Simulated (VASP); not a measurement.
A run of VASP 6.6.1 is set up as follows.

POSCAR

```
GaN
1.0
   -0.0038861277      2.0540747177      2.1272065164
    2.0818754774      0.0232740615      2.1000463272
    2.1122385190      2.0572775702     -0.0070889802
Ga N
1 1
Direct
    0.0029060033     -0.0063576140     -0.0067182301
    0.4970939967      0.5063576140      0.5067182301
```

Contents of INCAR.step1:

```
PREC = Accurate
ENCUT = 910
ISMEAR = 0
SIGMA = 0.02
LREAL = F
LASPH = T
NELM = 120
NBANDS = 16
GGA = PE
ALGO = Normal
EDIFF = 1E-5
LWAVE = T
LCHARG = F
GGA_COMPAT = F
```

Contents of INCAR.step2:

```
PREC = Accurate
ENCUT = 910
EDIFF = 1E-6
ISMEAR = 0
SIGMA = 0.02
LREAL = F
LASPH = T
NELM = 120
ALGO = Normal
ISIF = 2
LWAVE = F
LCHARG = F
METAGGA = R2SCAN
LMIXTAU = T
NBANDS = 16
ISTART = 1
GGA_COMPAT = F
```

Contents of KPOINTS:

```
regular mesh
0
Gamma
  12 12 12
```

Potentials or basis: VASP PAW PBE potentials, release 64 (Ga_d, N_h).

The run is started by

```console
$ cat potpaw_PBE.64/Ga_d/POTCAR potpaw_PBE.64/N_h/POTCAR > POTCAR
$ cp INCAR.step1 INCAR
$ mpirun -np 1 vasp_std > vasp.out
$ cp INCAR.step2 INCAR
$ mpirun -np 1 vasp_std > vasp.out
```

Problem. Estimate the band gap on the k mesh.

Solution. 1.09 eV (least direct gap 3.59 eV).

Problem. What does it give for the pressure?

Solution. 10.5 GPa.

Problem. What does it give for the largest force?

Solution. 0.219 eV/Å.

Forces on the atoms (eV/Å):
```
Ga   0.185  0.114  0.028
N   -0.185 -0.114 -0.028
```

Caveat: the cell differs from its parent crystal (atoms moved at random and the cell strained at random); the stress differs along the axes, from 6 to 15 GPa; the PAW data sets were made with another functional, which shifts forces and pressure a little. A k mesh can miss the band edges.

The r2SCAN single point behind this (2 atoms in its input) took 15 min (wall time) on one MPI rank of Intel Xeon 6975P-C (Granite Rapids). The host was shared with other jobs.
